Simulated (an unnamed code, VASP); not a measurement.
Two plane-wave programs on ScSi10

File INCAR:

```
ALGO     = Normal         # electronic algorithm
EDIFF    = 1E-6           # SCF threshold, eV
EDIFFG   = -0.04          # ionic threshold
ENCUT    = 600            # plane-wave cutoff, eV
GGA      = PE             # functional
IBRION   = 2              # ionic algorithm
ISIF     = 3              # what is computed and relaxed
ISMEAR   = 0              # smearing method
LASPH    = T              # aspherical terms in the spheres
LCHARG   = F              # write CHGCAR
LREAL    = F              # projectors in reciprocal space
LWAVE    = F              # write WAVECAR
NELM     = 100            # most SCF steps
NSW      = 90             # ionic steps
PREC     = Accurate       # precision mode
SIGMA    = 0.1            # smearing width, eV
```

File KPOINTS:

```
k-points
0
Gamma
  3 3 4
```

The input POSCAR:

```
ScSi10
1.0
    6.2298013000      0.0000000000      0.0000000000
   -3.1149006500      5.3951661900      0.0000000000
    0.0000000000      0.0000000000      4.6220277000
Sc Si
1 10
Direct
    0.0000000000      0.0000000000      0.0000000000
    0.3333333300      0.6666666700      0.2380192400
    0.3333333300      0.6666666700      0.7619807600
    0.6666666700      0.3333333300      0.7619807600
    0.6666666700      0.3333333300      0.2380192400
    0.3249054200      0.0000000000      0.6316917000
    0.0000000000      0.3249054200      0.6316917000
    0.6750945800      0.6750945800      0.6316917000
    0.0000000000      0.6750945800      0.3683083000
    0.6750945800      0.0000000000      0.3683083000
    0.3249054200      0.3249054200      0.3683083000
```

Input for the unnamed code:

```yaml
crystal:
  lattice:
    - [6.2298013, 0.0, 0.0]
    - [-3.11490065, 5.39516619, 0.0]
    - [0.0, 0.0, 4.6220277]
  atoms:
    - { symbol: Sc, position: [0.0, 0.0, 0.0] }
    - { symbol: Si, position: [0.33333333, 0.66666667, 0.23801924] }
    - { symbol: Si, position: [0.33333333, 0.66666667, 0.76198076] }
    - { symbol: Si, position: [0.66666667, 0.33333333, 0.76198076] }
    - { symbol: Si, position: [0.66666667, 0.33333333, 0.23801924] }
    - { symbol: Si, position: [0.32490542, 0.0, 0.6316917] }
    - { symbol: Si, position: [0.0, 0.32490542, 0.6316917] }
    - { symbol: Si, position: [0.67509458, 0.67509458, 0.6316917] }
    - { symbol: Si, position: [0.0, 0.67509458, 0.3683083] }
    - { symbol: Si, position: [0.67509458, 0.0, 0.3683083] }
    - { symbol: Si, position: [0.32490542, 0.32490542, 0.3683083] }
basis:
  ecutwfc: 420
kpoints:
  mp_grid: { grid: [3, 3, 4] }
hamiltonian:
  xc: pbe
scf:
  occupations: { method: gaussian, width: 0.1 }
  lower_state_search: "off"
output:
  forces: true
  stress: true
  eigenvalues: true
relax:
  adjacent_minimum: "off"
  f_tol: 0.04
  max_steps: 70
  cell: { stress_tol: 0.4 }
```

Alike in both runs: task relaxation of cell and atoms; functional PBE; k mesh 3 × 3 × 4; occupations gaussian, width 0.1 eV; no spin polarisation.

|  | VASP | unnamed code |
| --- | --- | --- |
| version | VASP 6.6.1 | unnamed code |
| potentials or method | VASP PAW PBE potentials, release 64 (Sc_sv, Si), cutoff 600 eV | scalar-relativistic, plane waves, PAW |
| valence electrons in the cell | 51 | 51 |

|  | VASP | unnamed code | unnamed code less VASP |
| --- | --- | --- | --- |
| gap on the k mesh at the Fermi level, each at its own relaxed structure (eV) | none | none | - |
| relaxed volume (Å³/atom) | 18.66 | 18.72 | +0.056 |
| relaxed cell length with the largest relative difference (Å) | 6.884 | 6.892 | +0.0081 |

A gap of «none» marks a metal or a gap that the smearing closes.

The k mesh is coarse, so the values compare programs but aren't converged. Noted on VASP's run: the volume moved by over 15 %.

Time and hardware:

- unnamed code: 41 s of wall time on 1 thread of an Arm Neoverse V1, started by `dft run input.yaml --threads 1 --pin off --max-ram 2560MiB --backend cpu --events-out ev --progress --plain --runs-dir out`.

Each time is that of a single run on a shared host, so it is rough. The unnamed code's time covers its whole relaxation, of 8 steps. The unnamed code was a development build. These times show the scale of the cost.
